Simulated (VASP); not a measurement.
# TePb (I4/mmm) in VASP: single point with PBE

Aim: the single point of TePb with PBE.

Program: VASP 6.6.1. These are calculated values, not measurements. Logs are shortened: lines on timing, memory, paths and dates and some standing lists are left out, and cuts for length are marked.

## Step 1: The cell of the first run

It takes space group I4/mmm (No. 139, tetragonal). Conventional cell: a = 4.751 Å, b = 4.751 Å, c = 6.572 Å, α = 90.00°, β = 90.00°, γ = 90.00°. Pb (site symmetry 4/mmm) has 6 Te at 3.29 to 3.36 Å within 4.3 Å. Within 4.3 Å of Te (site symmetry 4/mmm) lie 6 Pb at 3.29 to 3.36 Å.

## Step 2: Single point, PBE

File INCAR:

```
ALGO = Normal
EDIFF = 1E-6
ENCUT = 500
GGA = PE
GGA_COMPAT = F
ISIF = 2
ISMEAR = 0
LASPH = T
LCHARG = F
LREAL = F
LWAVE = F
NBANDS = 28
NELM = 120
PREC = Accurate
SIGMA = 0.02
```

File KPOINTS:

```
k-points
0
Gamma
  6 6 4
```

File POSCAR:

```
TePb
1.0
    4.7512552195      0.0000000000      0.0000000000
    0.0000000000      4.7512552195      0.0000000000
    0.0000000000      0.0000000000      6.5720999409
Pb Te
2 2
Direct
    0.0000000000      0.0000000000      0.0000000000
    0.5000000000      0.5000000000      0.5000000000
    0.5000000000      0.5000000000      0.0000000000
    0.0000000000      0.0000000000      0.5000000000
```

Potentials or basis: VASP PAW PBE potentials, release 64 (Pb_d, Te).

Command:

```sh
> cat potpaw_PBE.64/Pb_d/POTCAR potpaw_PBE.64/Te/POTCAR > POTCAR
> mpirun -np 1 vasp_std > vasp.out
```

OUTCAR:

```text
EDIFF = 1E-6
   ENCUT = 500
   GGA = PE
   ISIF = 2
   ISMEAR = 0
   LASPH = T
   LREAL = F
   NELM = 120
   PREC = Accurate

 ion  position               nearest neighbor table
   1  0.000  0.000  0.000-   4 3.29   4 3.29   3 3.36   3 3.36   3 3.36   3 3.36
   2  0.500  0.500  0.500-   3 3.29   3 3.29   4 3.36   4 3.36   4 3.36   4 3.36
   3  0.500  0.500  0.000-   2 3.29   2 3.29   1 3.36   1 3.36   1 3.36   1 3.36
   4  0.000  0.000  0.500-   1 3.29   1 3.29   2 3.36   2 3.36   2 3.36   2 3.36

  LATTYP: Found a simple tetragonal cell.
 ALAT       =     4.7512552195
 C/A-ratio  =     1.3832344585

  Lattice vectors:

 A1 = (   4.7512552195,   0.0000000000,   0.0000000000)
 A2 = (   0.0000000000,   4.7512552195,   0.0000000000)
 A3 = (   0.0000000000,   0.0000000000,   6.5720999409)

Analysis of symmetry for initial positions (statically):
=====================================================================
 Subroutine PRICEL returns following result:

  LATTYP: Found a body centered tetragonal cell.
 ALAT       =     4.7512552195
 C/A-ratio  =     1.3832344585

  Lattice vectors:

 A1 = (  -2.3756276097,  -2.3756276097,  -3.2860499705)
 A2 = (   2.3756276097,   2.3756276097,  -3.2860499705)
 A3 = (   2.3756276097,  -2.3756276097,   3.2860499705)

   2 primitive cells build up your supercell.

 Routine SETGRP: Setting up the symmetry group for a
 simple tetragonal supercell.

 Subroutine GETGRP returns: Found 16 space group operations
 (whereof 16 operations were pure point group operations)
 out of a pool of 16 trial point group operations.

The static configuration has the point symmetry D_4h.

Analysis of symmetry for dynamics (positions and initial velocities):
=====================================================================
 Subroutine PRICEL returns following result:

  LATTYP: Found a body centered tetragonal cell.
 ALAT       =     4.7512552195
 C/A-ratio  =     1.3832344585

  Lattice vectors:

 A1 = (  -2.3756276097,  -2.3756276097,  -3.2860499705)
 A2 = (   2.3756276097,   2.3756276097,  -3.2860499705)
 A3 = (   2.3756276097,  -2.3756276097,   3.2860499705)

   2 primitive cells build up your supercell.

 Routine SETGRP: Setting up the symmetry group for a
 simple tetragonal supercell.

 Subroutine GETGRP returns: Found 16 space group operations
 (whereof 16 operations were pure point group operations)
 out of a pool of 16 trial point group operations.

The dynamic configuration has the point symmetry D_4h.

 Subroutine INISYM returns: Found 16 space group operations
 (whereof 16 operations are pure point group operations),
 and found     2 'primitive' translations

----------------------------------------------------------------------------------------

                                     Primitive cell

  volume of cell :      74.1807

  direct lattice vectors                    reciprocal lattice vectors
    -2.375627610 -2.375627610 -3.286049970     0.000000000 -0.210470697 -0.152158368
     2.375627610  2.375627610 -3.286049970     0.210470697  0.000000000 -0.152158368
     2.375627610 -2.375627610  3.286049970     0.210470697 -0.210470697  0.000000000

  length of vectors
     4.699503962  4.699503962  4.699503962     0.259711539  0.259711539  0.297650515

  position of ions in fractional coordinates (direct lattice)
     0.000000000  0.000000000  0.000000000
     0.500000000  0.500000000  0.000000000

  ion indices of the primitive-cell ions
   primitive index   ion index
                 1           1
                 2           4

----------------------------------------------------------------------------------------

 KPOINTS: k-points

Automatic generation of k-mesh.
 Grid dimensions read from file:
 generate k-points for:    6    6    4

 Generating k-lattice:

  Cartesian coordinates                     Fractional coordinates (reciprocal lattice)
     0.035078450  0.000000000  0.000000000     0.166666667  0.000000000  0.000000000
     0.000000000  0.035078450  0.000000000     0.000000000  0.166666667  0.000000000
     0.000000000  0.000000000  0.038039592     0.000000000  0.000000000  0.250000000

  Length of vectors
     0.035078450  0.035078450  0.038039592

  Shift w.r.t. Gamma in fractional coordinates (k-lattice)
     0.000000000  0.000000000  0.000000000

 Subroutine IBZKPT returns following result:
 ===========================================

 Found     30 irreducible k-points:

 Following reciprocal coordinates:
            Coordinates               Weight
  0.000000  0.000000  0.000000      1.000000
  0.166667  0.000000  0.000000      4.000000
  0.333333  0.000000  0.000000      4.000000
  0.500000  0.000000  0.000000      2.000000
  0.166667  0.166667  0.000000      4.000000
  0.333333  0.166667  0.000000      8.000000
[... 16 lines left out ...]
  0.333333  0.000000  0.500000      4.000000
  0.500000  0.000000  0.500000      2.000000
 [... further k-points ...]
   k-points           NKPTS =     30   k-points in BZ     NKDIM =     30   number of bands    NBANDS=     28
   number of dos      NEDOS =    301   number of ions     NIONS =      4
   total plane-waves  NPLWV =  62208
   dimension x,y,z NGX =    36 NGY =   36 NGZ =   48
   dimension x,y,z NGXF=    72 NGYF=   72 NGZF=   96
   ions per type =               2   2
   NGX,Y,Z   is equivalent  to a cutoff of  12.60, 12.60, 12.14 a.u.
   NGXF,Y,Z  is equivalent  to a cutoff of  25.19, 25.19, 24.28 a.u.
 SYSTEM =  unknown system
   PREC   = accura    normal or accurate (medium, high low for compatibility)
   ISTART =      0    job   : 0-new  1-cont  2-samecut
   ICHARG =      2    charge: 1-file 2-atom 10-const
   ISPIN  =      1    spin polarized calculation?
   LNONCOLLINEAR =      F non collinear calculations
   LSORBIT =      F    spin-orbit coupling
   LASPH  =      T    aspherical Exc in radial PAW
   ENCUT  =  500.0 eV  36.75 Ry    6.06 a.u.   8.66  8.66 11.98*2*pi/ulx,y,z
   NELM   =    120;   NELMIN=  2; NELMDL= -5     # of ELM steps
   EDIFF  = 0.1E-05   stopping-criterion for ELM
   LREAL  =      F    real-space projection
   EDIFFG = 0.1E-04   stopping-criterion for IOM
   NSW    =      0    number of steps for IOM
   IBRION =     -1    ionic relax: 0-MD 1-quasi-New 2-CG
   NFREE  =      0    steps in history (QN), initial steepest desc. (CG)
   ISIF   =      2    stress and relaxation
   ISYM   =      2    0-nonsym 1-usesym 2-fastsym
   POTIM  = 0.5000    time-step for ionic-motion
   TEBEG  =    0.0;   TEEND  =   0.0 temperature during run
   PSTRESS=    0.0 pullay stress
   NELECT =      40.0000    total number of electrons
   NUPDOWN=      -1.0000    fix difference up-down
   EMIN   =  10.00;   EMAX   =-10.00  energy-range for DOS
   EFERMI =   0.00;   METHOD = LEGACY
   ISMEAR =     0;   SIGMA  =   0.02  broadening in eV -4-tet -1-fermi 0-gaus
   EFERMI_NEDOS =   21; number of points for ismear=-14 and -15
   IALGO  =     38    algorithm
   IMIX   =      4    mixing-type and parameters
     AMIX     =   0.40;   BMIX     =  1.00
     AMIX_MAG =   1.60;   BMIX_MAG =  1.00
  volume/ion in A,a.u.               =      37.09       250.30
  Fermi-wavevector in a.u.,A,eV,Ry     =   1.057599  1.998573 15.218341  1.118517
  Thomas-Fermi vector in A             =   2.192878
   LORBIT       =      0    0 simple, 1 ext, 2 COOP (PROOUT), +10 PAW based schemes
   GGA     = PE    functional components
   LHFCALC =     F    Hartree Fock is set to
   AEXX    =    0.0000 exact exchange contribution
   IVDW    =     0    specifies the selected vdW correction
   LEPSILON=     F    determine dielectric tensor
   LRPA    =     F    only Hartree local field effects (RPA)
 non-spin polarized calculation
 Gauss-broadening in eV      SIGMA  =   0.02
  energy-cutoff  :      500.00
  volume of cell :      148.36
 maximum number of plane-waves:      3800
 NGX is ok and might be reduce to    36

 number of electron      39.9999995 magnetization

 Free energy of the ion-electron system (eV)
  ---------------------------------------------------
  ext. energy  EPLUGINS =         0.00000000
  ---------------------------------------------------
  free energy    TOTEN  =       -14.99072227 eV

  energy without entropy =      -14.99072227  energy(sigma->0) =      -14.99072227

 E-fermi :   4.5810     XC(G=0):  -8.8789

 val. band max:        4.4633834051   @ k =   0.5000   0.0000   0.5000
 cond. band min:       5.3498764604   @ k =   0.5000   0.0000   0.5000
 fundamental gap:      0.8864930553
 Fermi energy:         4.5810275222

 k-point     1 :       0.0000    0.0000    0.0000
  band No.  band energies     occupation
      1     -12.1788      2.00000
      2     -12.1528      2.00000
      3     -12.1490      2.00000
      4     -12.1461      2.00000
      5     -12.1408      2.00000
      6     -12.1401      2.00000
[... 20 lines left out ...]
     27      10.4196      0.00000
     28      10.4197      0.00000

 k-point     2 :       0.1667    0.0000    0.0000
  band No.  band energies     occupation
      1     -12.1743      2.00000
      2     -12.1507      2.00000
      3     -12.1500      2.00000
      4     -12.1448      2.00000
      5     -12.1435      2.00000
      6     -12.1401      2.00000
[... 20 lines left out ...]
     27      10.2265      0.00000
     28      10.5634      0.00000

 k-point     3 :       0.3333    0.0000    0.0000
  band No.  band energies     occupation
      1     -12.1642      2.00000
      2     -12.1536      2.00000
      3     -12.1495      2.00000
      4     -12.1472      2.00000
      5     -12.1435      2.00000
      6     -12.1377      2.00000
[... 20 lines left out ...]
     27      10.4970      0.00000
     28      10.5782      0.00000

 k-point     4 :       0.5000    0.0000    0.0000
  band No.  band energies     occupation
      1     -12.1542      2.00000
      2     -12.1542      2.00000
      3     -12.1537      2.00000
      4     -12.1537      2.00000
      5     -12.1379      2.00000
      6     -12.1379      2.00000
[... 20 lines left out ...]
     27      11.2993      0.00000
     28      11.2993      0.00000

 k-point     5 :       0.1667    0.1667    0.0000
  band No.  band energies     occupation
      1     -12.1716      2.00000
      2     -12.1542      2.00000
      3     -12.1475      2.00000
      4     -12.1454      2.00000
      5     -12.1424      2.00000
      6     -12.1407      2.00000
[... 20 lines left out ...]
     27      10.1269      0.00000
     28      10.3117      0.00000

 k-point     6 :       0.3333    0.1667    0.0000
  band No.  band energies     occupation
      1     -12.1674      2.00000
      2     -12.1608      2.00000
      3     -12.1474      2.00000
      4     -12.1423      2.00000
      5     -12.1411      2.00000
      6     -12.1409      2.00000
[... 463 lines left out ...]
      5     -12.1449      2.00000
      6     -12.1449      2.00000
[... 20 lines left out ...]
     27       8.8569      0.00000
     28       8.8569      0.00000

 k-point    22 :       0.1667    0.0000    0.5000
  band No.  band energies     occupation
      1     -12.1541      2.00000
      2     -12.1541      2.00000
      3     -12.1482      2.00000
      4     -12.1482      2.00000
      5     -12.1471      2.00000
      6     -12.1471      2.00000
[... 20 lines left out ...]
     27       9.5391      0.00000
     28       9.5391      0.00000

 k-point    23 :       0.3333    0.0000    0.5000
  band No.  band energies     occupation
      1     -12.1540      2.00000
      2     -12.1540      2.00000
      3     -12.1522      2.00000
      4     -12.1522      2.00000
      5     -12.1423      2.00000
      6     -12.1423      2.00000
[... 20 lines left out ...]
     27      11.1165      0.00000
     28      11.1165      0.00000

 k-point    24 :       0.5000    0.0000    0.5000
  band No.  band energies     occupation
      1     -12.1567      2.00000
      2     -12.1567      2.00000
      3     -12.1514      2.00000
      4     -12.1514      2.00000
      5     -12.1407      2.00000
      6     -12.1407      2.00000
[... 20 lines left out ...]
     27      12.7337      0.00000
     28      12.7337      0.00000

 [... further k-points ...]

------------------------ aborting loop because EDIFF is reached ----------------------------------------

  FORCE on cell =-STRESS in cart. coord.  units (eV):
  Direction    XX          YY          ZZ          XY          YZ          ZX
  --------------------------------------------------------------------------------------
  -------------------------------------------------------------------------------------
  Total       -2.1302085     -2.1302085     -0.0849467      0.0000000     -0.0000000      0.0000000
  in kB      -23.0044477    -23.0044477     -0.9173529      0.0000000     -0.0000000      0.0000000
  external PRESSURE =     -15.6420828 kB  Pullay stress =       0.0000000 kB

 VOLUME and BASIS-vectors are now :
 -----------------------------------------------------------------------------
  energy-cutoff  :      500.00
  volume of cell :      148.36
      direct lattice vectors                 reciprocal lattice vectors
     4.751255219  0.000000000  0.000000000     0.210470697  0.000000000  0.000000000
     0.000000000  4.751255219  0.000000000     0.000000000  0.210470697  0.000000000
     0.000000000  0.000000000  6.572099941     0.000000000  0.000000000  0.152158368

 POSITION                                       TOTAL-FORCE (eV/Angst)
 -----------------------------------------------------------------------------------
      0.00000      0.00000      0.00000         0.000000      0.000000      0.000000
      2.37563      2.37563      3.28605        -0.000000     -0.000000     -0.000000
      2.37563      2.37563      0.00000         0.000000      0.000000      0.000000
      0.00000      0.00000      3.28605         0.000000      0.000000      0.000000
 -----------------------------------------------------------------------------------
    total drift:                                0.000000      0.000000      0.000000

  FREE ENERGIE OF THE ION-ELECTRON SYSTEM (eV)
  ---------------------------------------------------
  free  energy   TOTEN  =       -14.9907222657 eV

  energy  without entropy=      -14.9907222657  energy(sigma->0) =      -14.99072227
```

It took 2.4 min on 1 thread of Intel Xeon 8259CL, shared host; peak memory 0.3 GiB.

What came out:

```yaml
Free_energy: -14.9907 eV
Pressure: -1.6 GPa
Band_gap_on_the_k_mesh: 0.89 eV
```

Caveat: spin-orbit coupling is left out, which moves the levels of the heavy elements. A k mesh can miss the band edges.
